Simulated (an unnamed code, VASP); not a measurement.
# One calculation of Ga2Cu, two programs

```xyz
3
Lattice="2.8300 0.0000 0.0000 0.0000 2.8300 0.0000 0.0000 0.0000 5.7222" Properties=species:S:1:pos:R:3 pbc="T T T"
Ga    1.4150    1.4150    1.6881
Ga    1.4150    1.4150    4.0342
Cu    0.0000    0.0000    0.0000
```

Change from the starting cell: zz strain of -2 %.

Alike in both runs: task single point; functional PBEsol; k mesh 14 × 14 × 7; occupations fermi-dirac, width 0.08 eV; no spin polarisation.

|  | VASP | unnamed code |
| --- | --- | --- |
| version | VASP 6.6.1 | unnamed code |
| potentials or method | VASP PAW PBE potentials, release 64 (Ga_d, Cu), cutoff 520 eV | all-electron LAPW, scalar-relativistic |

```tsv
	VASP	unnamed code	unnamed code less VASP
pressure (GPa)	-1.4	-1.6	-0.23
traceless stress, the component that is largest in VASP (GPa)	4.93	4.80	-0.128
rms of the force components (eV/Å)	0.591	0.599	+0.0084
```

VASP's potentials were made for PBE, not for PBEsol. Atom by atom the forces differ by 0.008 eV/Å (rms over components). The unnamed code ran all-electron here, and VASP with PAW potentials.

Time and hardware:

- unnamed code: 97 s of wall time on 1 thread of an Arm Neoverse V2, started by `dft run input.yaml --threads 1 --pin off --max-ram 4096MiB --backend cpu --events-out ev --progress --plain --runs-dir out`.

Each run was timed once on a host shared with other jobs, which can slow it. A time includes anything else that the run computed. The unnamed code was a development build.
